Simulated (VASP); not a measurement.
# MoS2 in VASP: a series of runs

Aim: see how the results for MoS2 move with the level of theory and the settings. Levels: PBEsol, PBEsol+U. Tasks: single point, relaxation of the atoms.

Program: VASP 6.6.1. These are calculated values, not measurements. Logs are shortened: lines on timing, memory, paths and dates and some standing lists are left out, and cuts for length are marked.

**1. The cell of the first run**

The cell holds a slab with vacuum, 9 atoms: a = 3.141 Å, b = 3.141 Å, c = 30.697 Å, α = 90.00°, β = 90.00°, γ = 120.00°.

**2. Single point, PBEsol**

Input file INCAR:

```
SYSTEM = MoS2
ALGO = Normal
DIPOL = 0.5 0.5 0.500
EDIFF = 1E-6
ENCUT = 400
GGA = PS
GGA_COMPAT = .False.
IDIPOL = 3
ISIF = 2
ISMEAR = -4
LASPH = .True.
LCHARG = .False.
LDIPOL = .True.
LREAL = .False.
LWAVE = .False.
NBANDS = 49
NELM = 120
NELMDL = -8
PREC = Accurate
SIGMA = 0.05
```

Input file KPOINTS:

```
k-points
0
Gamma
  9 9 1
  0 0 0
```

Input file POSCAR:

```
MoS2
1.0
    3.1414322091      0.0000000000      0.0000000000
   -1.5707161046      2.7205600974      0.0000000000
    0.0000000000      0.0000000000     30.6970122376
S Mo
6 3
Direct
    0.6666666667      0.3333333333      0.2443234521
    0.6666666667      0.3333333333      0.3459031328
    0.3333333333      0.6666666667      0.4492101597
    0.3333333333      0.6666666667      0.5507898403
    0.6666666667      0.3333333333      0.6540968672
    0.6666666667      0.3333333333      0.7556765479
    0.3333333333      0.6666666667      0.2951132924
    0.6666666667      0.3333333333      0.5000000000
    0.3333333333      0.6666666667      0.7048867076
```

Potentials or basis: VASP PAW PBE potentials, release 64 (S, Mo_sv).

Run with:

```sh
cat potpaw_PBE.64/S/POTCAR potpaw_PBE.64/Mo_sv/POTCAR > POTCAR
mpirun -np 1 vasp_std > vasp.out
```

OUTCAR:

```text
SYSTEM = MoS2
   EDIFF = 1E-6
   ENCUT = 400
   GGA = PS
   ISIF = 2
   ISMEAR = -4
   LASPH = .True.
   LREAL = .False.
   NELM = 120
   NELMDL = -8
   PREC = Accurate

 ion  position               nearest neighbor table
   1  0.667  0.333  0.244-   7 2.39   7 2.39   7 2.39
   2  0.667  0.333  0.346-   7 2.39   7 2.39   7 2.39
   3  0.333  0.667  0.449-   8 2.39   8 2.39   8 2.39
   4  0.333  0.667  0.551-   8 2.39   8 2.39   8 2.39
   5  0.667  0.333  0.654-   9 2.39   9 2.39   9 2.39
   6  0.667  0.333  0.756-   9 2.39   9 2.39   9 2.39
   7  0.333  0.667  0.295-   1 2.39   1 2.39   1 2.39   2 2.39   2 2.39   2 2.39
   8  0.667  0.333  0.500-   3 2.39   4 2.39   3 2.39   4 2.39   3 2.39   4 2.39
   9  0.333  0.667  0.705-   6 2.39   6 2.39   6 2.39   5 2.39   5 2.39   5 2.39

  LATTYP: Found a hexagonal cell.
 ALAT       =     3.1414322091
 C/A-ratio  =     9.7716615207

  Lattice vectors:

 A1 = (   3.1414322091,   0.0000000000,   0.0000000000)
 A2 = (  -1.5707161046,   2.7205600974,   0.0000000000)
 A3 = (   0.0000000000,   0.0000000000,  30.6970122376)

Analysis of symmetry for initial positions (statically):
=====================================================================
 Subroutine PRICEL returns:
 Original cell was already a primitive cell.

 Routine SETGRP: Setting up the symmetry group for a
 hexagonal supercell.

 Subroutine GETGRP returns: Found 12 space group operations
 (whereof 12 operations were pure point group operations)
 out of a pool of 24 trial point group operations.

The static configuration has the point symmetry D_3h.

Analysis of symmetry for dynamics (positions and initial velocities):
=====================================================================
 Subroutine PRICEL returns:
 Original cell was already a primitive cell.

 Routine SETGRP: Setting up the symmetry group for a
 hexagonal supercell.

 Subroutine GETGRP returns: Found 12 space group operations
 (whereof 12 operations were pure point group operations)
 out of a pool of 24 trial point group operations.

The dynamic configuration has the point symmetry D_3h.

 Subroutine INISYM returns: Found 12 space group operations
 (whereof 12 operations are pure point group operations),
 and found     1 'primitive' translations

----------------------------------------------------------------------------------------

                                     Primitive cell

  volume of cell :     262.3506

  direct lattice vectors                    reciprocal lattice vectors
     3.141432209  0.000000000  0.000000000     0.318326143  0.183785685  0.000000000
    -1.570716105  2.720560097  0.000000000     0.000000000  0.367571369  0.000000000
     0.000000000  0.000000000 30.697012238     0.000000000  0.000000000  0.032576460

  length of vectors
     3.141432209  3.141432209 30.697012238     0.367571369  0.367571369  0.032576460

  position of ions in fractional coordinates (direct lattice)
     0.666666667  0.333333333  0.244323452
     0.666666667  0.333333333  0.345903133
     0.333333333  0.666666667  0.449210160
     0.333333333  0.666666667  0.550789840
     0.666666667  0.333333333  0.654096867
     0.666666667  0.333333333  0.755676548
     0.333333333  0.666666667  0.295113292
     0.666666667  0.333333333  0.500000000
     0.333333333  0.666666667  0.704886708

  ion indices of the primitive-cell ions
   primitive index   ion index
                 1           1
                 2           2
                 3           3
                 4           4
                 5           5
                 6           6
                 7           7
                 8           8
                 9           9

----------------------------------------------------------------------------------------

 KPOINTS: k-points

Automatic generation of k-mesh.
 Grid dimensions read from file:
 generate k-points for:    9    9    1

 Generating k-lattice:

  Cartesian coordinates                     Fractional coordinates (reciprocal lattice)
     0.035369571  0.020420632  0.000000000     0.111111111  0.000000000  0.000000000
     0.000000000  0.040841263  0.000000000     0.000000000  0.111111111  0.000000000
     0.000000000  0.000000000  0.032576460     0.000000000  0.000000000  1.000000000

  Length of vectors
     0.040841263  0.040841263  0.032576460

  Shift w.r.t. Gamma in fractional coordinates (k-lattice)
     0.000000000  0.000000000  0.000000000

 TETIRR: Found     43 inequivalent tetrahedra from      486

 Subroutine IBZKPT returns following result:
 ===========================================

 Found     12 irreducible k-points:

 Following reciprocal coordinates:
            Coordinates               Weight
  0.000000  0.000000  0.000000      1.000000
  0.111111  0.000000  0.000000      6.000000
  0.222222  0.000000  0.000000      6.000000
  0.333333  0.000000  0.000000      6.000000
  0.444444  0.000000  0.000000      6.000000
[... 56 lines left out ...]
 non-spin polarized calculation
 Fermi weights with tetrahedron method witout Bloechl corrections
  energy-cutoff  :      400.00
  volume of cell :      262.35
 maximum number of plane-waves:      4785
   NGX = 11   NGY = 11   NGZ =101

 number of electron      78.0000016 magnetization

 dipolmoment           0.000000      0.000000      0.000000 electrons x Angstroem

 Free energy of the ion-electron system (eV)
  ---------------------------------------------------
  ext. energy  EPLUGINS =         0.00000000
  ---------------------------------------------------
  free energy    TOTEN  =       -70.32435288 eV

  energy without entropy =      -70.32435288  energy(sigma->0) =      -70.32435288

 E-fermi :   2.4919     XC(G=0):  -7.0025

 val. band max:        2.2960646260   @ k =   0.0000   0.0000   0.0000
 cond. band min:       3.5751529032   @ k =   0.2222   0.1111   0.0000
 fundamental gap:      1.2790882771
 Fermi energy:         2.4918688282

 k-point     1 :       0.0000    0.0000    0.0000
  band No.  band energies     occupation
      1     -58.8772      2.00000
      2     -58.8760      2.00000
      3     -58.8760      2.00000
      4     -33.0918      2.00000
      5     -33.0907      2.00000
      6     -33.0907      2.00000
[... 41 lines left out ...]
     48       4.9835      0.00000
     49       5.0060      0.00000

 k-point     2 :       0.1111    0.0000    0.0000
  band No.  band energies     occupation
      1     -58.8719      2.00000
      2     -58.8707      2.00000
      3     -58.8707      2.00000
      4     -33.0815      2.00000
      5     -33.0804      2.00000
      6     -33.0804      2.00000
[... 41 lines left out ...]
     48       4.8195      0.00000
     49       5.0224      0.00000

 k-point     3 :       0.2222    0.0000    0.0000
  band No.  band energies     occupation
      1     -58.8585      2.00000
      2     -58.8573      2.00000
      3     -58.8573      2.00000
      4     -33.0554      2.00000
      5     -33.0544      2.00000
      6     -33.0542      2.00000
[... 41 lines left out ...]
     48       4.9610      0.00000
     49       5.5733      0.00000

 k-point     4 :       0.3333    0.0000    0.0000
  band No.  band energies     occupation
      1     -58.8432      2.00000
      2     -58.8420      2.00000
      3     -58.8420      2.00000
      4     -33.1554      2.00000
      5     -33.1538      2.00000
      6     -33.1538      2.00000
[... 353 lines left out ...]
     48       5.1647      0.00000
     49       6.2814      0.00000

 k-point    11 :       0.3333    0.2222    0.0000
  band No.  band energies     occupation
      1     -58.8288      2.00000
      2     -58.8276      2.00000
      3     -58.8276      2.00000
      4     -33.1968      2.00000
      5     -33.1951      2.00000
      6     -33.1951      2.00000
[... 41 lines left out ...]
     48       5.3516      0.00000
     49       6.4389      0.00000

 k-point    12 :       0.3333    0.3333    0.0000
  band No.  band energies     occupation
      1     -58.8261      2.00000
      2     -58.8250      2.00000
      3     -58.8250      2.00000
      4     -33.1543      2.00000
      5     -33.1527      2.00000
      6     -33.1527      2.00000
[... 41 lines left out ...]
     48       5.5188      0.00000
     49       6.8901      0.00000

------------------------ aborting loop because EDIFF is reached ----------------------------------------

 vacuum level on the upper side and lower side of the slab       (xc-potential included)        -0.213        -0.213

  FORCE on cell =-STRESS in cart. coord.  units (eV):
  Direction    XX          YY          ZZ          XY          YZ          ZX
  --------------------------------------------------------------------------------------
  -------------------------------------------------------------------------------------
  Total       -0.3061997     -0.3061997     -0.3567435      0.0000000      0.0000000      0.0000000
  in kB       -1.8699637     -1.8699637     -2.1786353      0.0000000      0.0000000      0.0000000
  external PRESSURE =      -1.9728542 kB  Pullay stress =       0.0000000 kB

 VOLUME and BASIS-vectors are now :
 -----------------------------------------------------------------------------
  energy-cutoff  :      400.00
  volume of cell :      262.35
      direct lattice vectors                 reciprocal lattice vectors
     3.141432209  0.000000000  0.000000000     0.318326143  0.183785685  0.000000000
    -1.570716105  2.720560097  0.000000000     0.000000000  0.367571369  0.000000000
     0.000000000  0.000000000 30.697012238     0.000000000  0.000000000  0.032576460

 POSITION                                       TOTAL-FORCE (eV/Angst)
 -----------------------------------------------------------------------------------
      1.57072      0.90685      7.50000        -0.000000     -0.000000      0.017483
      1.57072      0.90685     10.61819        -0.000000      0.000000      0.004225
     -0.00000      1.81371     13.78941        -0.000000     -0.000000     -0.002383
     -0.00000      1.81371     16.90760        -0.000000      0.000000      0.002383
      1.57072      0.90685     20.07882        -0.000000      0.000000     -0.004225
      1.57072      0.90685     23.19701        -0.000000     -0.000000     -0.017483
     -0.00000      1.81371      9.05910         0.000000      0.000000     -0.023019
      1.57072      0.90685     15.34851        -0.000000      0.000000      0.000000
     -0.00000      1.81371     21.63792         0.000000      0.000000      0.023019
 -----------------------------------------------------------------------------------
    total drift:                                0.000001     -0.000001      0.000000

  FREE ENERGIE OF THE ION-ELECTRON SYSTEM (eV)
  ---------------------------------------------------
  free  energy   TOTEN  =       -70.3243528760 eV

  energy  without entropy=      -70.3243528760  energy(sigma->0) =      -70.32435288

 vacuum level on the upper side and lower side of the slab         7.621         7.621
```

Run time: 2.8 min. Hardware: 1 thread of Intel Xeon (Emerald Rapids), shared host; peak memory 0.31 GiB.

What came out:

- Free energy: -70.3244 eV
- Largest force: 0.023 eV/Å
- Band gap on the k mesh: 1.28 eV (least direct gap 1.76 eV)

Forces on the atoms (eV/Å):
```
S    0.000  0.000  0.017
S    0.000  0.000  0.004
S    0.000  0.000 -0.002
S    0.000  0.000  0.002
S    0.000  0.000 -0.004
S    0.000  0.000 -0.017
Mo   0.000  0.000 -0.023
Mo   0.000  0.000  0.000
Mo   0.000  0.000  0.023
```

Levels at points of the mesh, in eV from the valence-band top:
| k point | band 37 | band 38 | band 39 | band 40 | band 41 | band 42 |
| --- | --- | --- | --- | --- | --- | --- |
| (0.00, 0.00, 0.00) | -0.82 | -0.32 | 0.00 | 2.40 | 2.40 | 2.41 |

Caveat: the PAW data sets were made with another functional, which shifts forces and pressure a little.

**3. Single point, PBEsol+U**

Input file INCAR:

```
  ALGO = Normal
  DIPOL = 0.5 0.5 0.500
  EDIFF = 1E-6
  ENCUT = 400
  GGA = PS
  GGA_COMPAT = F
  IDIPOL = 3
  ISIF = 2
  ISMEAR = 0
  LASPH = T
  LCHARG = F
  LDAU = T
  LDAUJ = 0 0
  LDAUL = -1 2
  LDAUPRINT = 1
  LDAUTYPE = 2
  LDAUU = 0 5
  LDIPOL = T
  LMAXMIX = 4
  LREAL = F
  LWAVE = F
  NBANDS = 49
  NELM = 200
  NELMDL = -8
  PREC = Accurate
  SIGMA = 0.05
```

Input file KPOINTS:

```
k-points
0
Gamma
  9 9 1
```

Input file POSCAR:

```
MoS2
1.0
    3.1414322091      0.0000000000      0.0000000000
   -1.5707161046      2.7205600974      0.0000000000
    0.0000000000      0.0000000000     30.6970122376
S Mo
6 3
Direct
    0.6666666667      0.3333333333      0.2443970919
    0.6666666667      0.3333333333      0.3459298280
    0.3333333333      0.6666666667      0.4492091256
    0.3333333333      0.6666666667      0.5507874673
    0.6666666667      0.3333333333      0.6540719205
    0.6666666667      0.3333333333      0.7556045765
    0.3333333333      0.6666666667      0.2951365694
    0.6666666667      0.3333333333      0.4999982626
    0.3333333333      0.6666666667      0.7048651582
```

Potentials or basis: VASP PAW PBE potentials, release 64 (S, Mo_sv).

Run with:

```sh
cat potpaw_PBE.64/S/POTCAR potpaw_PBE.64/Mo_sv/POTCAR > POTCAR
mpirun -np 1 vasp_std > vasp.out
```

It took 2.4 min on 1 thread of Intel Xeon (Emerald Rapids), shared host; peak memory 0.31 GiB.

It converged, with:

```
Free energy            : -52.3452 eV
Largest force          : 0.367 eV/Å
Band gap on the k mesh : 1.28 eV (least direct gap 1.65 eV)
```

Forces in eV/Å, atoms in the order of the input:
```
S    0.000  0.000 -0.367
S    0.000  0.000  0.359
S    0.000  0.000 -0.357
S    0.000  0.000  0.357
S    0.000  0.000 -0.359
S    0.000  0.000  0.367
Mo   0.000  0.000  0.005
Mo   0.000  0.000  0.000
Mo   0.000  0.000 -0.005
```

Levels at points of the mesh, in eV from the valence-band top:
```
           k point  band 35  band 36  band 37  band 38  band 39  band 40  band 41  band 42  band 43  band 44
(0.00, 0.00, 0.00)    -1.81    -1.68    -0.82    -0.32     0.00     2.46     2.46     2.47     2.47     2.48
```

Eigenvalues of the final occupation matrices:
```tsv
site	spin	trace	eigenvalues
site 7 d	1	1.97	0.38 0.38 0.39 0.39 0.42
site 7 d	2	1.97	0.38 0.38 0.39 0.39 0.42
site 8 d	1	1.97	0.38 0.38 0.39 0.39 0.42
site 8 d	2	1.97	0.38 0.38 0.39 0.39 0.42
site 9 d	1	1.97	0.38 0.38 0.39 0.39 0.42
site 9 d	2	1.97	0.38 0.38 0.39 0.39 0.42
```

Caveat: the PAW data sets were made with another functional, which shifts forces and pressure a little.

**4. Relaxation of the atoms, PBEsol**

Input file INCAR:

```
SYSTEM = MoS2
  PREC = Accurate
  ENCUT = 520
  EDIFF = 1E-6
  ISMEAR = 0
  SIGMA = 0.05
  LREAL = .FALSE.
  LASPH = .TRUE.
  NELM = 80
  ALGO = Normal
  ISIF = 2
  LWAVE = .FALSE.
  LCHARG = .FALSE.
  LDIPOL = .TRUE.
  IDIPOL = 3
  DIPOL = 0.5 0.5 0.500
  GGA = PS
  IBRION = 2
  NSW = 80
  EDIFFG = -0.02
  KPAR = 4
```

Input file KPOINTS:

```
regular mesh
0
G
  9 9 1
  0 0 0
```

Input file POSCAR:

```
MoS2
1.0
    3.1414322091      0.0000000000      0.0000000000
   -1.5707161046      2.7205600974      0.0000000000
    0.0000000000      0.0000000000     30.6970122376
S Mo
6 3
Direct
    0.6666666667      0.3333333333      0.2443234521
    0.6666666667      0.3333333333      0.3459031328
    0.3333333333      0.6666666667      0.4492101597
    0.3333333333      0.6666666667      0.5507898403
    0.6666666667      0.3333333333      0.6540968672
    0.6666666667      0.3333333333      0.7556765479
    0.3333333333      0.6666666667      0.2951132924
    0.6666666667      0.3333333333      0.5000000000
    0.3333333333      0.6666666667      0.7048867076
```

Run with:

```sh
cat potpaw_PBE.64/S/POTCAR potpaw_PBE.64/Mo_sv/POTCAR > POTCAR
mpirun -np 4 vasp_std > vasp.out
```

Wall time 3.4 min (4 MPI ranks of Intel Xeon Platinum 8259CL at 2.50GHz (Skylake/Cascade Lake), shared host); peak memory 0.45 GiB.

It converged, with:

- Free energy: -70.3305 eV
- Energy gained by relaxing: 0.0 meV/atom
- Ionic steps: 3
- Largest force after relaxing: 0.007 eV/Å
- Band gap on the k mesh: 1.28 eV (least direct gap 1.76 eV)

Forces on the atoms (eV/Å):
```
S    0.000  0.000  0.003
S    0.000  0.000 -0.007
S    0.000  0.000  0.000
S    0.000  0.000  0.000
S    0.000  0.000  0.007
S    0.000  0.000 -0.003
Mo   0.000  0.000  0.001
Mo   0.000  0.000  0.000
Mo   0.000  0.000 -0.001
```

Final structure:
```
S Mo
1.0
     3.14143    0.00000    0.00000
    -1.57072    2.72056    0.00000
     0.00000    0.00000   30.69701
S Mo
6 3
Direct
  0.66667 0.33333 0.24434
  0.66667 0.33333 0.34590
  0.33333 0.66667 0.44921
  0.33333 0.66667 0.55079
  0.66667 0.33333 0.65410
  0.66667 0.33333 0.75566
  0.33333 0.66667 0.29510
  0.66667 0.33333 0.50000
  0.33333 0.66667 0.70490
```

Levels at points of the mesh, in eV from the valence-band top:
```
           k point  band 35  band 36  band 37  band 38  band 39  band 40  band 41  band 42  band 43  band 44
(0.00, 0.00, 0.00)    -1.93    -1.66    -0.82    -0.32     0.00     2.40     2.40     2.41     2.41     2.42
```

Caveat: the PAW data sets were made with another functional, which shifts forces and pressure a little.

**5. Summary**

```tsv
task	level	U	cell	cutoff (eV)	smearing	gap on the mesh (eV)	largest force (eV/Å)
single point	PBEsol	-	as given, atomic positions A	400	tetrahedron	1.28	0.02
single point	PBEsol+U	Mo d U = 5.0 eV	as given, atomic positions B	400	gaussian 0.05 eV	1.28	0.37
relaxation of the atoms	PBEsol	-	atoms relaxed, atomic positions A	520	gaussian 0.05 eV	1.28	0.01
```

Alike in all rows: potentials or basis VASP PAW PBE potentials, release 64 (S, Mo_sv); no spin polarisation; k mesh 9 × 9 × 1.

Caveats: the PAW data sets were made with another functional, which shifts forces and pressure a little.

Absolute energies hang on the potentials; compare differences alone.
